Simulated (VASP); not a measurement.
Wanted: the native input for a VASP 6.6.1 run.

```
Task                   : single point
Functional             : PBEsol
Potentials or basis    : VASP PAW PBE potentials, release 64 (Ra_sv, Ge_d)
Cutoff                 : 500 eV
k mesh                 : 8 × 8 × 8
Occupations            : gaussian, width 0.05 eV
Spin                   : no spin polarisation
Dipole correction      : no
Further INCAR settings : ALGO = Normal; EDIFF = 1e-06; NBANDS = 19
```

The structure of RaGe lies in POSCAR:

```
RaGe
1.0
    4.0804042800      0.0000000000      0.0000000000
    0.0000000000      4.0804042800      0.0000000000
    0.0000000000      0.0000000000      4.0804042800
Ra Ge
1 1
Direct
    0.0000000000      0.0000000000      0.0000000000
    0.5000000000      0.5000000000      0.5000000000
```

These files were run (other wordings do the same):

INCAR

```
PREC     = Accurate       # precision mode
ENCUT    = 500            # plane-wave cutoff, eV
EDIFF    = 1E-6           # SCF threshold, eV
ISMEAR   = 0              # smearing method
SIGMA    = 0.05           # smearing width, eV
LREAL    = False          # projectors in reciprocal space
LASPH    = True           # aspherical terms in the spheres
NELM     = 120            # most SCF steps
ALGO     = Normal         # electronic algorithm
ISIF     = 2              # what is computed and relaxed
LWAVE    = False          # write WAVECAR
LCHARG   = False          # write CHGCAR
GGA      = PS             # functional
NBANDS   = 19             # bands
GGA_COMPAT= False
```

KPOINTS

```
Automatic mesh
0
Gamma
  8 8 8
```

Potentials or basis: VASP PAW PBE potentials, release 64 (Ra_sv, Ge_d).

Launch:

```console
$ cat potpaw_PBE.64/Ra_sv/POTCAR potpaw_PBE.64/Ge_d/POTCAR > POTCAR
$ mpirun -np 1 vasp_std > vasp.out
```

Results of the run:

```json
{"Pressure": "0.0 GPa", "Band gap on the k mesh": "zero (bands 12 and 13 overlap by 3.17 eV)"}
```

Caveat: the PAW data sets were made with another functional, which shifts forces and pressure a little; spin-orbit coupling is left out, which moves the levels of the heavy elements.

Wall time 20 s on 1 thread of AMD EPYC 9R45 96-Core Processor (Zen 5), with other jobs on the host, peak memory 0.18 GiB.
